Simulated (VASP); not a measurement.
A run of VASP 6.6.1:

Contents of INCAR:

```
PREC = Accurate
ENCUT = 410
EDIFF = 1E-6
ISMEAR = 0
SIGMA = 0.04
LREAL = F
LASPH = T
NELM = 120
ALGO = Normal
ISIF = 2
LWAVE = F
LCHARG = T
LDIPOL = T
IDIPOL = 3
DIPOL = 0.5 0.5 0.672
GGA = PE
LELF = T
LVHAR = T
LVACPOTAV = T
NBANDS = 21
GGA_COMPAT = F
NELMDL = -8
```

File KPOINTS:

```
regular mesh
0
Gamma
  12 12 1
```

File POSCAR:

```
Ge
1.0
    3.9426356302      0.0000000000      0.0000000000
   -1.9713178151      3.4144226137      0.0000000000
    0.0000000000      0.0000000000     24.0800000000
Ge
2
Direct
    0.3333333333      0.6666666667      0.6574798765
    0.6666666667      0.3333333333      0.6874715803
```

Potentials or basis: VASP PAW PBE potentials, release 64 (Ge_d).

Run with:

```sh
$ cat potpaw_PBE.64/Ge_d/POTCAR > POTCAR
$ mpirun -np 1 vasp_std > vasp.out
```

Hardware: 1 thread of Intel(R) Xeon(R) Processor (Emerald Rapids), with other jobs on the host.

Q: Estimate the wall time of this run.

A: It took 2.5 min on 1 thread of Intel(R) Xeon(R) Processor (Emerald Rapids) (shared host), peak memory 0.37 GiB. Counts: scf iterations 24, k points 19.
